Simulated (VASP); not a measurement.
# SnS2 (m.a) in VASP: single point with PBEsol+D4

Aim: the single point of SnS2 (m.a) with PBEsol+D4.

Everything below comes from runs of VASP 6.6.1. Logs are shortened: lines on timing, memory, paths and dates and some standing lists are left out, and cuts for length are marked.

**1. The cell of the first run**

The cell holds a slab with vacuum, 9 atoms: a = 6.390 Å, b = 6.390 Å, c = 21.160 Å, α = 90.00°, β = 90.00°, γ = 120.00°.

**2. Single point, PBEsol+D4**

File INCAR:

```
SYSTEM = SnS2
PREC     = Accurate       ! precision mode
ENCUT    = 400            ! plane-wave cutoff, eV
EDIFF    = 1E-6           ! SCF threshold, eV
ISMEAR   = 0              ! smearing method
SIGMA    = 0.04           ! smearing width, eV
LREAL    = .False.        ! projectors in reciprocal space
LASPH    = .True.         ! aspherical terms in the spheres
NELM     = 120            ! most SCF steps
ALGO     = Normal         ! electronic algorithm
ISIF     = 2              ! what is computed and relaxed
LWAVE    = .False.        ! write WAVECAR
LCHARG   = .True.         ! write CHGCAR
LDIPOL   = .True.       
IDIPOL   = 3            
DIPOL    = 0.5 0.5 0.422
GGA      = PS             ! functional
IVDW     = 13             ! dispersion correction
LELF     = .True.         ! ELF
LVHAR    = .True.       
LVACPOTAV= .True.       
NBANDS   = 49             ! bands
GGA_COMPAT= .False.      
NELMDL   = -8
```

File KPOINTS:

```
regular mesh
0
Gamma
  6 6 1
  0 0 0
```

File POSCAR:

```
SnS2
1.0
    0.0000000000      6.3900210573      0.0000000000
   -5.5339205663     -3.1950105286      0.0000000000
    0.0000000000      0.0000000000     21.1600000000
S Sn
6 3
Direct
    0.6666670000      0.6666670000      0.3531489442
    0.3332562275      1.0007743588      0.3531495288
    0.9991461751      0.3332541502      0.3531488205
    0.3326509070      0.3339970086      0.4908379115
    1.0004937961      0.6672676190      0.4908368317
    0.6659270104      0.9994249154      0.4908374532
    0.3330247374      0.6668959361      0.4215644399
   -0.0003096975      0.0002319122      0.4218244241
    0.6663565216      0.3335632435      0.4219849630
```

Potentials or basis: VASP PAW PBE potentials, release 64 (S, Sn_d).

Started as:

```
$ cat potpaw_PBE.64/S/POTCAR potpaw_PBE.64/Sn_d/POTCAR > POTCAR
$ mpirun -np 1 vasp_std > vasp.out
```

OUTCAR:

```text
SYSTEM = SnS2
   PREC = Accurate
   ENCUT = 400
   EDIFF = 1E-6
   ISMEAR = 0
   LREAL = .False.
   LASPH = .True.
   NELM = 120
   ISIF = 2
   GGA = PS
   IVDW = 13
   NELMDL = -8

 ion  position               nearest neighbor table
   1  0.667  0.667  0.353-   7 2.58   8 2.58   9 2.58
   2  0.333  0.001  0.353-   7 2.58   8 2.58   9 2.58
   3  0.999  0.333  0.353-   7 2.58   8 2.58   9 2.58
   4  0.333  0.334  0.491-   7 2.58   8 2.58   9 2.58
   5  0.000  0.667  0.491-   7 2.58   8 2.58   9 2.58
   6  0.666  0.999  0.491-   7 2.58   8 2.58   9 2.58
   7  0.333  0.667  0.422-   1 2.58   3 2.58   2 2.58   4 2.58   5 2.58   6 2.58   8 3.69   8 3.69
                             9 3.69   9 3.69   9 3.69   8 3.69
   8  1.000  0.000  0.422-   2 2.58   1 2.58   3 2.58   6 2.58   4 2.58   5 2.58   7 3.69   9 3.69
                             7 3.69   9 3.69   9 3.69   7 3.69
   9  0.666  0.334  0.422-   2 2.58   3 2.58   1 2.58   5 2.58   4 2.58   6 2.58   8 3.69   7 3.69
                             8 3.69   8 3.69   7 3.69   7 3.69

  LATTYP: Found a hexagonal cell.
 ALAT       =     6.3900210573
 C/A-ratio  =     3.3114131879

  Lattice vectors:

 A1 = (   0.0000000000,   6.3900210573,   0.0000000000)
 A2 = (  -5.5339205663,  -3.1950105286,   0.0000000000)
 A3 = (   0.0000000000,   0.0000000000,  21.1600000000)

Analysis of symmetry for initial positions (statically):
=====================================================================
 Subroutine PRICEL returns:
 Original cell was already a primitive cell.

 Routine SETGRP: Setting up the symmetry group for a
 hexagonal supercell.

 Subroutine GETGRP returns: Found  3 space group operations
 (whereof  1 operations were pure point group operations)
 out of a pool of 24 trial point group operations.

The static configuration has the point symmetry C_1 .
 The point group associated with its full space group is C_3 .

Analysis of symmetry for dynamics (positions and initial velocities):
=====================================================================
 Subroutine PRICEL returns:
 Original cell was already a primitive cell.

 Routine SETGRP: Setting up the symmetry group for a
 hexagonal supercell.

 Subroutine GETGRP returns: Found  3 space group operations
 (whereof  1 operations were pure point group operations)
 out of a pool of 24 trial point group operations.

The dynamic configuration has the point symmetry C_1 .
 The point group associated with its full space group is C_3 .

 Subroutine INISYM returns: Found  3 space group operations
 (whereof  1 operations are pure point group operations),
 and found     1 'primitive' translations

----------------------------------------------------------------------------------------

                                     Primitive cell

  volume of cell :     748.2571

  direct lattice vectors                    reciprocal lattice vectors
     0.000000000  6.390021057  0.000000000    -0.090351857  0.156494007  0.000000000
    -5.533920566 -3.195010529  0.000000000    -0.180703714  0.000000000  0.000000000
     0.000000000  0.000000000 21.160000000     0.000000000  0.000000000  0.047258979

  length of vectors
     6.390021057  6.390021057 21.160000000     0.180703714  0.180703714  0.047258979

  position of ions in fractional coordinates (direct lattice)
     0.666667000  0.666667000  0.353148944
     0.333256228  0.000774359  0.353149529
     0.999146175  0.333254150  0.353148821
     0.332650907  0.333997009  0.490837912
     0.000493796  0.667267619  0.490836832
     0.665927010  0.999424915  0.490837453
     0.333024737  0.666895936  0.421564440
     0.999690302  0.000231912  0.421824424
     0.666356522  0.333563244  0.421984963

  ion indices of the primitive-cell ions
   primitive index   ion index
                 1           1
                 2           2
                 3           3
                 4           4
                 5           5
                 6           6
                 7           7
                 8           8
                 9           9

----------------------------------------------------------------------------------------

 KPOINTS: regular mesh

Automatic generation of k-mesh.
 Grid dimensions read from file:
 generate k-points for:    6    6    1

 Generating k-lattice:

  Cartesian coordinates                     Fractional coordinates (reciprocal lattice)
    -0.015058643  0.026082334  0.000000000     0.166666667  0.000000000  0.000000000
    -0.030117286  0.000000000  0.000000000     0.000000000  0.166666667  0.000000000
     0.000000000  0.000000000  0.047258979     0.000000000  0.000000000  1.000000000

  Length of vectors
     0.030117286  0.030117286  0.047258979

  Shift w.r.t. Gamma in fractional coordinates (k-lattice)
     0.000000000  0.000000000  0.000000000

 Subroutine IBZKPT returns following result:
 ===========================================

 Found      8 irreducible k-points:

 Following reciprocal coordinates:
            Coordinates               Weight
  0.000000  0.000000  0.000000      1.000000
  0.166667  0.000000  0.000000      6.000000
  0.333333  0.000000  0.000000      6.000000
  0.500000  0.000000  0.000000      3.000000
  0.166667  0.166667  0.000000      6.000000
  0.333333  0.166667  0.000000      6.000000
 -0.333333  0.500000  0.000000      6.000000
  0.333333  0.333333  0.000000      2.000000
   k-points           NKPTS =      8   k-points in BZ     NKDIM =      8   number of bands    NBANDS=     49
   number of dos      NEDOS =    301   number of ions     NIONS =      9
   total plane-waves  NPLWV = 246960
   dimension x,y,z NGX =    42 NGY =   42 NGZ =  140
   dimension x,y,z NGXF=    84 NGYF=   84 NGZF=  280
   ions per type =               6   3
   NGX,Y,Z   is equivalent  to a cutoff of  10.93, 10.93, 11.00 a.u.
   NGXF,Y,Z  is equivalent  to a cutoff of  21.85, 21.85, 22.00 a.u.
 SYSTEM =  SnS2
   PREC   = accura    normal or accurate (medium, high low for compatibility)
   ISTART =      0    job   : 0-new  1-cont  2-samecut
   ICHARG =      2    charge: 1-file 2-atom 10-const
   ISPIN  =      1    spin polarized calculation?
   LNONCOLLINEAR =      F non collinear calculations
   LSORBIT =      F    spin-orbit coupling
   LASPH  =      T    aspherical Exc in radial PAW
   ENCUT  =  400.0 eV  29.40 Ry    5.42 a.u.  10.42 10.42 34.51*2*pi/ulx,y,z
   NELM   =    120;   NELMIN=  2; NELMDL= -8     # of ELM steps
   EDIFF  = 0.1E-05   stopping-criterion for ELM
   LREAL  =      F    real-space projection
   EDIFFG = 0.1E-04   stopping-criterion for IOM
   NSW    =      0    number of steps for IOM
   IBRION =     -1    ionic relax: 0-MD 1-quasi-New 2-CG
   NFREE  =      0    steps in history (QN), initial steepest desc. (CG)
   ISIF   =      2    stress and relaxation
   ISYM   =      2    0-nonsym 1-usesym 2-fastsym
   POTIM  = 0.5000    time-step for ionic-motion
   TEBEG  =    0.0;   TEEND  =   0.0 temperature during run
   PSTRESS=    0.0 pullay stress
   NELECT =      78.0000    total number of electrons
   NUPDOWN=      -1.0000    fix difference up-down
   EMIN   =  10.00;   EMAX   =-10.00  energy-range for DOS
   EFERMI =   0.00;   METHOD = LEGACY
   ISMEAR =     0;   SIGMA  =   0.04  broadening in eV -4-tet -1-fermi 0-gaus
   EFERMI_NEDOS =   21; number of points for ismear=-14 and -15
   IALGO  =     38    algorithm
   IMIX   =      4    mixing-type and parameters
     AMIX     =   0.40;   BMIX     =  1.00
     AMIX_MAG =   1.60;   BMIX_MAG =  1.00
  volume/ion in A,a.u.               =      83.14       561.05
  Fermi-wavevector in a.u.,A,eV,Ry     =   0.770471  1.455978  8.076758  0.593625
  Thomas-Fermi vector in A             =   1.871681
   LORBIT       =      0    0 simple, 1 ext, 2 COOP (PROOUT), +10 PAW based schemes
   GGA     = PS    functional components
   LHFCALC =     F    Hartree Fock is set to
   AEXX    =    0.0000 exact exchange contribution
   IVDW    =    13    specifies the selected vdW correction
   LEPSILON=     F    determine dielectric tensor
   LRPA    =     F    only Hartree local field effects (RPA)
 non-spin polarized calculation
 Gauss-broadening in eV      SIGMA  =   0.04
  energy-cutoff  :      400.00
  volume of cell :      748.26
 maximum number of plane-waves:     13620
 NGX is ok and might be reduce to    42
   NGX = 21   NGY = 21   NGZ = 69

 dipolmoment           0.000000      0.000000     -0.000000 electrons x Angstroem

 number of electron      78.0000011 magnetization

 dipolmoment           0.000000      0.000000      0.004573 electrons x Angstroem

 Free energy of the ion-electron system (eV)
  ---------------------------------------------------
  ext. energy  EPLUGINS =         0.00000000
  ---------------------------------------------------
  free energy    TOTEN  =       -42.69745171 eV

  energy without entropy =      -42.69745171  energy(sigma->0) =      -42.69745171

 E-fermi :  -3.5770     XC(G=0):  -3.1275

 val. band max:       -3.7699400799   @ k =   0.1667   0.1667   0.0000
 cond. band min:      -2.2024136961   @ k =   0.5000   0.0000   0.0000
 fundamental gap:      1.5675263839
 Fermi energy:        -3.5769941619

 k-point     1 :       0.0000    0.0000    0.0000
  band No.  band energies     occupation
      1     -24.4229      2.00000
      2     -24.4229      2.00000
      3     -24.4216      2.00000
      4     -24.4216      2.00000
      5     -24.3979      2.00000
      6     -24.3979      2.00000
[... 41 lines left out ...]
     48       2.5229      0.00000
     49       2.5231      0.00000

 k-point     2 :       0.1667    0.0000    0.0000
  band No.  band energies     occupation
      1     -24.4455      2.00000
      2     -24.4397      2.00000
      3     -24.4034      2.00000
      4     -24.4025      2.00000
      5     -24.3984      2.00000
      6     -24.3933      2.00000
[... 304 lines left out ...]
 k-point     8 :       0.3333    0.3333    0.0000
  band No.  band energies     occupation
      1     -24.4540      2.00000
      2     -24.4537      2.00000
      3     -24.4534      2.00000
      4     -24.3724      2.00000
      5     -24.3721      2.00000
      6     -24.3717      2.00000
[... 41 lines left out ...]
     48       2.5097      0.00000
     49       2.8617      0.00000

------------------------ aborting loop because EDIFF is reached ----------------------------------------

  DFT-D4 for vdW energy calculation

  Edisp (eV):   -1.17428

  FORCE on cell =-STRESS in cart. coord.  units (eV):
  Direction    XX          YY          ZZ          XY          YZ          ZX
  --------------------------------------------------------------------------------------
  -------------------------------------------------------------------------------------
  Total      -3.49799    -3.49799    -0.15789     0.00000     0.00000     0.00000
  in kB      -7.48995    -7.48995    -0.33808     0.00000     0.00000     0.00000
  external pressure =       -5.11 kB  Pullay stress =        0.00 kB

 VOLUME and BASIS-vectors are now :
 -----------------------------------------------------------------------------
  energy-cutoff  :      400.00
  volume of cell :      748.26
      direct lattice vectors                 reciprocal lattice vectors
     0.000000000  6.390021057  0.000000000    -0.090351857  0.156494007  0.000000000
    -5.533920566 -3.195010529  0.000000000    -0.180703714  0.000000000  0.000000000
     0.000000000  0.000000000 21.160000000     0.000000000  0.000000000  0.047258979

 POSITION                                       TOTAL-FORCE (eV/Angst)
 -----------------------------------------------------------------------------------
     -3.68928      2.13001      7.47263        -0.001792     -0.003237     -0.030620
     -0.00429      2.12704      7.47264         0.003700      0.000067     -0.030620
     -1.84420      5.31981      7.47263        -0.001908      0.003170     -0.030620
     -1.84831      1.05852     10.38613         0.007655      0.014109     -0.048212
     -3.69261     -2.12877     10.38611         0.008391     -0.013684     -0.048212
     -5.53074      1.06211     10.38612        -0.016046     -0.000425     -0.048212
     -3.69055     -0.00270      8.92030         0.000000     -0.000000      0.079460
     -0.00128      6.38730      8.92580         0.000000      0.000000      0.076686
     -1.84591      3.19229      8.92920         0.000000      0.000000      0.080352
 -----------------------------------------------------------------------------------
    total drift:                               -0.028578     -0.015850     -0.001049

  FREE ENERGIE OF THE ION-ELECTRON SYSTEM (eV)
  ---------------------------------------------------
  free  energy   TOTEN  =       -43.8717360640 eV

  energy  without entropy=      -43.8717360640  energy(sigma->0) =      -43.87173606

 vacuum level on the upper side and lower side of the slab         3.075         3.052
```

Wall time 8.7 min (1 thread of Intel Xeon 6975P-C, shared host); peak memory 0.61 GiB.

What came out:

| Item | Value |
| --- | --- |
| Free energy | -43.8717 eV |
| Largest force | 0.080 eV/Å |
| Band gap on the k mesh | 1.57 eV |
| Dispersion energy per atom | -0.130 eV |

Forces in eV/Å, atoms in the order of the input:
```
S   -0.002 -0.003 -0.031
S    0.004  0.000 -0.031
S   -0.002  0.003 -0.031
S    0.008  0.014 -0.048
S    0.008 -0.014 -0.048
S   -0.016  0.000 -0.048
Sn   0.000  0.000  0.079
Sn   0.000  0.000  0.077
Sn   0.000  0.000  0.080
```

Levels at points of the mesh, in eV from the valence-band top:
```csv
k point,band 35,band 36,band 37,band 38,band 39,band 40,band 41,band 42,band 43,band 44
"(0.00, 0.00, 0.00)",-0.55,-0.51,-0.51,-0.12,-0.12,2.36,2.75,2.75,3.67,5.35
"(0.50, 0.00, 0.00)",-0.77,-0.42,-0.25,-0.25,-0.23,1.57,2.89,2.89,4.74,5.51
```

Caveat: the PAW data sets were made with another functional, which shifts forces and pressure a little; spin-orbit coupling is left out, which moves the levels of the heavy elements.
